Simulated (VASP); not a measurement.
# CdC2 (P4/mmm) in VASP: further runs, part 2 of 2

VASP 6.6.1. The steps go on from the part before.

### Step 3. Relaxation of cell and atoms, PBE

Contents of INCAR:

```
  PREC = Accurate
  ENCUT = 600
  EDIFF = 1E-6
  ISMEAR = 0
  SIGMA = 0.1
  LREAL = F
  LASPH = T
  NELM = 100
  ALGO = Normal
  ISIF = 3
  LWAVE = F
  LCHARG = F
  GGA = PE
  IBRION = 2
  NSW = 100
  EDIFFG = -0.01
```

Contents of KPOINTS:

```
regular mesh
0
Gamma
  8 8 10
```

Contents of POSCAR:

```
CdC2
1.0
    4.7917990161      0.0000000000      0.0000000000
    0.0000000000      4.7917990161      0.0000000000
    0.0000000000      0.0000000000      3.5509590169
Cd C
2 4
Direct
    0.5000000000      0.0000000000      0.0000000000
    0.0000000000      0.5000000000      0.0000000000
    0.3442026562      0.3442026562      0.5000000000
    0.6557973438      0.3442026562      0.5000000000
    0.3442026562      0.6557973438      0.5000000000
    0.6557973438      0.6557973438      0.5000000000
```

Potentials or basis: VASP PAW PBE potentials, release 64 (Cd, C).

The run is started by

```console
$ cat potpaw_PBE.64/Cd/POTCAR potpaw_PBE.64/C/POTCAR > POTCAR
$ mpirun -np 1 vasp_std > vasp.out
```

OUTCAR:

```text
PREC = Accurate
   ENCUT = 600
   EDIFF = 1E-6
   ISMEAR = 0
   LREAL = F
   LASPH = T
   NELM = 100
   ISIF = 3
   GGA = PE
   IBRION = 2
   NSW = 100
   EDIFFG = -0.01

 ion  position               nearest neighbor table
   1  0.500  0.000  0.000-   3 2.54   4 2.54   5 2.54   6 2.54   3 2.54   4 2.54   5 2.54   6 2.54
                             2 3.39   2 3.39   2 3.39   2 3.39
   2  0.000  0.500  0.000-   3 2.54   4 2.54   5 2.54   6 2.54   3 2.54   4 2.54   5 2.54   6 2.54
                             1 3.39   1 3.39   1 3.39   1 3.39
   3  0.344  0.344  0.500-   4 1.49   5 1.49   1 2.54   2 2.54   1 2.54   2 2.54
   4  0.656  0.344  0.500-   3 1.49   6 1.49   1 2.54   2 2.54   1 2.54   2 2.54
   5  0.344  0.656  0.500-   3 1.49   6 1.49   1 2.54   2 2.54   1 2.54   2 2.54
   6  0.656  0.656  0.500-   4 1.49   5 1.49   1 2.54   2 2.54   1 2.54   2 2.54

  LATTYP: Found a simple tetragonal cell.
 ALAT       =     4.7917990161
 C/A-ratio  =     0.7410492395

  Lattice vectors:

 A1 = (   4.7917990161,   0.0000000000,   0.0000000000)
 A2 = (   0.0000000000,   4.7917990161,   0.0000000000)
 A3 = (   0.0000000000,   0.0000000000,   3.5509590169)

Analysis of symmetry for initial positions (statically):
=====================================================================
 Subroutine PRICEL returns:
 Original cell was already a primitive cell.

 Routine SETGRP: Setting up the symmetry group for a
 simple tetragonal supercell.

 Subroutine GETGRP returns: Found 16 space group operations
 (whereof 16 operations were pure point group operations)
 out of a pool of 16 trial point group operations.

The static configuration has the point symmetry D_4h.

Analysis of symmetry for dynamics (positions and initial velocities):
=====================================================================
 Subroutine PRICEL returns:
 Original cell was already a primitive cell.

 Routine SETGRP: Setting up the symmetry group for a
[... 141 lines left out ...]
   AEXX    =    0.0000 exact exchange contribution
   IVDW    =     0    specifies the selected vdW correction
   LEPSILON=     F    determine dielectric tensor
   LRPA    =     F    only Hartree local field effects (RPA)
 conjugate gradient relaxation of ions
 non-spin polarized calculation
 Gauss-broadening in eV      SIGMA  =   0.10
  energy-cutoff  :      600.00
  volume of cell :       81.53
 maximum number of plane-waves:      2752
 NGX is ok and might be reduce to    40

--------------------------------------- Ionic step        1  -------------------------------------------

 number of electron      39.9999991 magnetization

 Free energy of the ion-electron system (eV)
  ---------------------------------------------------
  ext. energy  EPLUGINS =         0.00000000
  ---------------------------------------------------
  free energy    TOTEN  =       -28.51289183 eV

  energy without entropy =      -28.49811614  energy(sigma->0) =      -28.50550398

------------------------ aborting loop because EDIFF is reached ----------------------------------------

  FORCE on cell =-STRESS in cart. coord.  units (eV):
  Direction    XX          YY          ZZ          XY          YZ          ZX
  --------------------------------------------------------------------------------------
  -------------------------------------------------------------------------------------
  Total        0.2135460      0.2135460      0.6013895      0.0000000     -0.0000000      0.0000000
  in kB        4.1962297      4.1962297     11.8174450      0.0000000     -0.0000000      0.0000000
  external PRESSURE =       6.7366348 kB  Pullay stress =       0.0000000 kB
[... 267 lines left out ...]
--------------------------------------- Ionic step        8  -------------------------------------------

 number of electron      39.9999991 magnetization

 Free energy of the ion-electron system (eV)
  ---------------------------------------------------
  ext. energy  EPLUGINS =         0.00000000
  ---------------------------------------------------
  free energy    TOTEN  =       -28.51516286 eV

  energy without entropy =      -28.50003661  energy(sigma->0) =      -28.50759974

 E-fermi :   2.9765     XC(G=0): -10.5610

 val. band max:        2.9612191719   @ k =   0.1250   0.0000   0.3000
 cond. band min:       2.9842874099   @ k =   0.1250   0.0000   0.4000
 fundamental gap:      0.0230682380
 Fermi energy:         2.9765014946

 k-point     1 :       0.0000    0.0000    0.0000
  band No.  band energies     occupation
      1     -14.9749      2.00000
      2      -7.8669      2.00000
      3      -7.8669      2.00000
      4      -6.3164      2.00000
      5      -6.1081      2.00000
      6      -5.9566      2.00000
[... 637 lines left out ...]
     23       5.8842      0.00000
     24       7.3659      0.00000

 [... further k-points ...]

------------------------ aborting loop because EDIFF is reached ----------------------------------------

  FORCE on cell =-STRESS in cart. coord.  units (eV):
  Direction    XX          YY          ZZ          XY          YZ          ZX
  --------------------------------------------------------------------------------------
  -------------------------------------------------------------------------------------
  Total       -0.0460872     -0.0460872     -0.0123462      0.0000000      0.0000000      0.0000000
  in kB       -0.9000826     -0.9000826     -0.2411212      0.0000000      0.0000000      0.0000000
  external PRESSURE =      -0.6804288 kB  Pullay stress =       0.0000000 kB
[... 21 lines left out ...]
  FREE ENERGIE OF THE ION-ELECTRON SYSTEM (eV)
  ---------------------------------------------------
  free  energy   TOTEN  =       -28.5151628619 eV

  energy  without entropy=      -28.5000366126  energy(sigma->0) =      -28.50759974

 reached required accuracy - stopping structural energy minimisation
```

OSZICAR:

```text
N       E                     dE             d eps       ncg     rms          rms(c)
DAV:   1     0.303179987810E+03    0.30318E+03   -0.22717E+04  4320   0.180E+03
DAV:   2    -0.146307454029E+02   -0.31781E+03   -0.31180E+03  4920   0.411E+02
DAV:   3    -0.330413563719E+02   -0.18411E+02   -0.18166E+02  5464   0.986E+01
DAV:   4    -0.333184946141E+02   -0.27714E+00   -0.27526E+00  4912   0.123E+01
[... 56 lines left out ...]
DAV:   1    -0.285162987975E+02   -0.12846E-02   -0.89622E-02  4320   0.247E+00    0.242E-01
DAV:   2    -0.285154122706E+02    0.88653E-03   -0.24758E-03  5248   0.634E-01    0.109E-01
DAV:   3    -0.285152046132E+02    0.20766E-03   -0.31711E-04  5032   0.142E-01    0.670E-02
DAV:   4    -0.285151628976E+02    0.41716E-04   -0.52017E-05  5232   0.641E-02    0.172E-02
DAV:   5    -0.285151628619E+02    0.35733E-07   -0.66405E-06  4696   0.245E-02
   8 F= -.28515163E+02 E0= -.28507600E+02  d E =-.243889E-03
```

CONTCAR:

```text
CdC2
   1.00000000000000
     4.7877955518703592    0.0000000000000000    0.0000000000000000
     0.0000000000000000    4.7877955518703592    0.0000000000000000
     0.0000000000000000   -0.0000000000000000    3.5787984380564484
  Cd              C
     2     4
Direct
     0.5000000000000000    0.0000000000000000    0.0000000000000000
     0.0000000000000000    0.5000000000000000    0.0000000000000000
     0.3438876728572460    0.3438876728572460    0.5000000000000000
     0.6561123271427540    0.3438876728572460    0.5000000000000000
     0.3438876728572460    0.6561123271427540    0.5000000000000000
     0.6561123271427540    0.6561123271427540    0.5000000000000000

  0.00000000E+00  0.00000000E+00  0.00000000E+00
  0.00000000E+00  0.00000000E+00  0.00000000E+00
  0.00000000E+00  0.00000000E+00  0.00000000E+00
  0.00000000E+00  0.00000000E+00  0.00000000E+00
  0.00000000E+00  0.00000000E+00  0.00000000E+00
  0.00000000E+00  0.00000000E+00  0.00000000E+00
```

Wall time 6.6 min (1 thread of Intel Xeon 6975P-C (Granite Rapids), shared host); peak memory 0.33 GiB.

What came out:

* Free energy: -28.5152 eV
* Relaxed volume: 13.67 Å³/atom
* Relaxed cell: a = 4.788 Å, b = 4.788 Å, c = 3.579 Å, α = 90.00°, β = 90.00°, γ = 90.00°
* Space group after relaxing (to 0.1 Å): P4/mmm (No. 123)
* Energy gained by relaxing: 0.4 meV/atom
* Ionic steps: 8
* Pressure after relaxing: -0.1 GPa
* Largest force after relaxing: 0.009 eV/Å
* Band gap on the k mesh: zero (bands 20 and 21 overlap by 1.57 eV)

Forces in eV/Å, atoms in the order of the input:
```
Cd   0.000  0.000  0.000
Cd   0.000  0.000  0.000
C    0.006  0.006  0.000
C   -0.006  0.006  0.000
C    0.006 -0.006  0.000
C   -0.006 -0.006  0.000
```

The path:
```tsv
step	energy change (eV)	largest force (eV/Å)	pressure (GPa)	volume (Å³)
1	0.0000	0.0388	0.67	81.53
2	-0.0010	0.1396	-0.47	82.21
3	-0.0013	0.0808	-0.11	81.99
4	-0.0018	0.0750	-0.06	82.28
5	-0.0020	0.0204	-0.07	82.18
6	-0.0020	0.0185	-0.06	82.18
7	-0.0021	0.0113	-0.06	82.14
8	-0.0023	0.0092	-0.07	82.04
```

Final structure:
```
Cd C
1.0
     4.78780    0.00000    0.00000
     0.00000    4.78780    0.00000
     0.00000    0.00000    3.57880
Cd C
2 4
Direct
  0.50000 0.00000 0.00000
  0.00000 0.50000 0.00000
  0.34389 0.34389 0.50000
  0.65611 0.34389 0.50000
  0.34389 0.65611 0.50000
  0.65611 0.65611 0.50000
```

The gap in the log of VASP goes by the Fermi energy; the results here count the filled bands.